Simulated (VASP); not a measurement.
# AlP (F-43m) in VASP: elastic constants with r2SCAN

Aim: the elastic constants of AlP with r2SCAN.

Everything below comes from runs of VASP 6.6.1. Logs are shortened: lines on timing, memory, paths and dates and some standing lists are left out, and cuts for length are marked.

## (1) The cell of the first run

Symmetry: F-43m, No. 216, cubic system. Conventional cell: a = 5.314 Å, b = 5.314 Å, c = 5.314 Å, α = 90.00°, β = 90.00°, γ = 90.00°. Al (site symmetry -43m) has 4 P at 2.30 Å within 3.0 Å. P (site symmetry -43m) has 4 Al at 2.30 Å within 3.0 Å.

## (2) Elastic constants, r2SCAN

INCAR reads:

```
SYSTEM = AlP
PREC     = Accurate       ! precision mode
ENCUT    = 550            ! plane-wave cutoff, eV
EDIFF    = 1E-8           ! SCF threshold, eV
ISMEAR   = 0              ! smearing method
SIGMA    = 0.01           ! smearing width, eV
LREAL    = .False.        ! projectors in reciprocal space
LASPH    = .True.         ! aspherical terms in the spheres
NELM     = 120            ! most SCF steps
ALGO     = Normal         ! electronic algorithm
ISIF     = 3              ! what is computed and relaxed
LWAVE    = .False.        ! write WAVECAR
LCHARG   = .False.        ! write CHGCAR
METAGGA  = R2SCAN         ! meta-GGA
LMIXTAU  = .True.       
IBRION   = 6              ! ionic algorithm
NFREE    = 2            
POTIM    = 0.015          ! step
NSW      = 1              ! ionic steps
GGA_COMPAT= .False.
```

KPOINTS reads:

```
Automatic mesh
0
Gamma
  8 8 8
  0 0 0
```

POSCAR reads:

```
AlP
1.0
    0.0000000000      2.6567685076      2.6567685076
    2.6567685076      0.0000000000      2.6567685076
    2.6567685076      2.6567685076      0.0000000000
Al P
1 1
Direct
    0.0000000000      0.0000000000      0.0000000000
    0.7500000000      0.7500000000      0.7500000000
```

Potentials or basis: VASP PAW PBE potentials, release 64 (Al, P).

Command:

```sh
$ cat potpaw_PBE.64/Al/POTCAR potpaw_PBE.64/P/POTCAR > POTCAR
$ mpirun -np 1 vasp_std > vasp.out
```

OUTCAR:

```text
SYSTEM = AlP
   PREC = Accurate
   ENCUT = 550
   EDIFF = 1E-8
   ISMEAR = 0
   LREAL = .False.
   LASPH = .True.
   NELM = 120
   ISIF = 3
   METAGGA = R2SCAN
   IBRION = 6
   NFREE = 2
   POTIM = 0.015
   NSW = 1

 ion  position               nearest neighbor table
   1  0.000  0.000  0.000-   2 2.30   2 2.30   2 2.30   2 2.30
   2  0.750  0.750  0.750-   1 2.30   1 2.30   1 2.30   1 2.30

  LATTYP: Found a face centered cubic cell.
 ALAT       =     5.3135370152

  Lattice vectors:

 A1 = (   0.0000000000,   2.6567685076,   2.6567685076)
 A2 = (   2.6567685076,   0.0000000000,   2.6567685076)
 A3 = (   2.6567685076,   2.6567685076,   0.0000000000)

Analysis of symmetry for initial positions (statically):
=====================================================================
 Subroutine PRICEL returns:
 Original cell was already a primitive cell.

 Routine SETGRP: Setting up the symmetry group for a
 face centered cubic supercell.

 Subroutine GETGRP returns: Found 24 space group operations
 (whereof 24 operations were pure point group operations)
 out of a pool of 48 trial point group operations.

The static configuration has the point symmetry T_d .

Analysis of symmetry for dynamics (positions and initial velocities):
=====================================================================
 Subroutine PRICEL returns:
 Original cell was already a primitive cell.

 Routine SETGRP: Setting up the symmetry group for a
 face centered cubic supercell.

 Subroutine GETGRP returns: Found 24 space group operations
 (whereof 24 operations were pure point group operations)
 out of a pool of 48 trial point group operations.

The dynamic configuration has the point symmetry T_d .

 Subroutine INISYM returns: Found 24 space group operations
 (whereof 24 operations are pure point group operations),
 and found     1 'primitive' translations

----------------------------------------------------------------------------------------

[... 598 lines left out ...]

 Free energy of the ion-electron system (eV)
  ---------------------------------------------------
  ext. energy  EPLUGINS =         0.00000000
  ---------------------------------------------------
  free energy    TOTEN  =       -17.11132051 eV

  energy without entropy =      -17.11132051  energy(sigma->0) =      -17.11132051

 E-fermi :   5.3114     XC(G=0):  -9.9586

 val. band max:        5.2286704319   @ k =   0.0000   0.0000   0.0000
 cond. band min:       6.9282027704   @ k =   0.0000   0.5000   0.5000
 fundamental gap:      1.6995323386
 Fermi energy:         5.3113992714

 k-point     1 :       0.0000    0.0000    0.0000
  band No.  band energies     occupation
      1      -7.3063      2.00000
      2       5.1386      2.00000
      3       5.1843      2.00000
      4       5.2287      2.00000
      5       9.9496      0.00000
      6      10.2648      0.00000
      7      10.2793      0.00000
      8      10.2951      0.00000
[... 282 lines left out ...]
  FREE ENERGIE OF THE ION-ELECTRON SYSTEM (eV)
  ---------------------------------------------------
  free  energy   TOTEN  =       -17.1113205064 eV

  energy  without entropy=      -17.1113205064  energy(sigma->0) =      -17.11132051

 INTERNAL STRAIN TENSORS FROM STRAINED CELLS
 ============================================

 INTERNAL STRAIN TENSOR FOR ION    1 for displacements in x,y,z  (eV/Angst):
          X           Y           Z          XY          YZ          ZX
  --------------------------------------------------------------------------------
  x    -0.00000     0.00000    -0.00000    -0.00000   -12.20865     0.00000
  y    -0.00000    -0.00000    -0.00000    -0.00000     0.00000   -12.20911
  z    -0.00000     0.00000    -0.00000   -12.20893    -0.00000     0.00000

 INTERNAL STRAIN TENSORS FROM DISPLACED ATOMS
 ============================================

 INTERNAL STRAIN TENSOR FOR ION    1 for displacements in x,y,z  (eV/Angst):
          X           Y           Z          XY          YZ          ZX
  --------------------------------------------------------------------------------
  x     0.00000     0.00000     0.00000     0.00000   -12.17483     0.00000
  y     0.00000     0.00000     0.00000     0.00000     0.00000   -12.17483
  z     0.00000     0.00000     0.00000   -12.17483     0.00000     0.00000

 INTERNAL STRAIN TENSOR FOR ION    2 for displacements in x,y,z  (eV/Angst):
          X           Y           Z          XY          YZ          ZX
  --------------------------------------------------------------------------------
  x     0.00000     0.00000     0.00000     0.00000    12.22472     0.00000
  y     0.00000     0.00000     0.00000     0.00000     0.00000    12.22472
  z     0.00000     0.00000     0.00000    12.22472     0.00000     0.00000

 Eigenvectors and eigenvalues of the dynamical matrix
 ----------------------------------------------------

   1 f  =   14.669205 THz    92.169336 2PiTHz  489.312023 cm-1    60.666932 meV
             X         Y         Z           dx          dy          dz
      0.000000  0.000000  0.000000     0.729562   -0.000000    0.000000
      3.985153  3.985153  3.985153    -0.683915    0.000000    0.000000
[... 21 lines left out ...]
   6 f/i=    0.032175 THz     0.202159 2PiTHz    1.073231 cm-1     0.133064 meV
             X         Y         Z           dx          dy          dz
      0.000000  0.000000  0.000000     0.614560   -0.299950   -0.009223
      3.985153  3.985153  3.985153     0.655579   -0.319970   -0.009839

--------------------------------------------------------------------------------------------------------

 ELASTIC MODULI CONTR FROM IONIC RELAXATION (kBar)
 Direction    XX          YY          ZZ          XY          YZ          ZX
 --------------------------------------------------------------------------------
 XX           0.0000      0.0000      0.0000      0.0000      0.0000      0.0000
 YY           0.0000      0.0000      0.0000      0.0000      0.0000      0.0000
 ZZ           0.0000      0.0000      0.0000      0.0000      0.0000      0.0000
 XY           0.0000      0.0000      0.0000   -500.6304      0.0000      0.0000
 YZ           0.0000      0.0000      0.0000      0.0000   -500.6304      0.0000
 ZX           0.0000      0.0000      0.0000      0.0000      0.0000   -500.6304
 --------------------------------------------------------------------------------

 TOTAL ELASTIC MODULI (kBar)
 Direction    XX          YY          ZZ          XY          YZ          ZX
 --------------------------------------------------------------------------------
 XX        1618.1603    967.6387    967.6387      0.0000      0.0000     -0.0000
 YY         967.6387   1618.1603    967.6387     -0.0000     -0.0000      0.0000
 ZZ         967.6387    967.6387   1618.1603     -0.0000     -0.0000      0.0000
 XY           0.0000     -0.0000     -0.0000    695.0156      0.0000      0.0000
 YZ           0.0000     -0.0000     -0.0000      0.0000    695.0156      0.0000
 ZX          -0.0000      0.0000      0.0000      0.0000      0.0000    695.0156
 --------------------------------------------------------------------------------
```

Run time: 34 min. Hardware: 1 thread of Oxide Virtual Turin-like, shared host; peak memory 0.22 GiB.

Results:

| Property | Result |
| --- | --- |
| Elastic constants C11, C12, C44 | 171, 106, 70 GPa |
| Voigt bulk modulus | 128 GPa |
| Highest phonon frequency at Γ, LO-TO splitting left out | 489 cm⁻¹ |

Phonon frequencies in cm⁻¹ (negative: imaginary):
```
              q point           frequencies
(0.000, 0.000, 0.000)  -1 -1 -1 489 489 489
```

Elastic tensor in Voigt notation (GPa, in the Cartesian axes of the cell as first typed):
```
171 106 106   0   0   0
106 171 106   0   0   0
106 106 171   0   0   0
  0   0   0  70   0   0
  0   0   0   0  70   0
  0   0   0   0   0  70
```

Clamped-ion elastic tensor (GPa):
```
171 106 106   0   0   0
106 171 106   0   0   0
106 106 171   0   0   0
  0   0   0 120   0   0
  0   0   0   0 120   0
  0   0   0   0   0 120
```

Note on the elastic constants: the cell is under a pressure of 9.6 GPa, the mean of the first three numbers on the first "in kB" line of OUTCAR. By convention, VASP's IBRION = 6 tables give the curvature of the energy in logarithmic strain, while the moduli and stability follow from the slopes of stress against strain. In a stressed cell the two differ by the pressure in the nine constants of the upper-left block (C11, C12, …, C33). So 9.6 GPa was added to those nine, and the others, such as C44, are unchanged. That makes C11 171 GPa in place of 162, and the Voigt bulk modulus 128 GPa in place of 118. The table in the OUTCAR excerpt is as VASP printed it.

Caveat: the cell is under stress, which shifts elastic constants; the PAW data sets were made with another functional, which shifts forces and pressure a little.
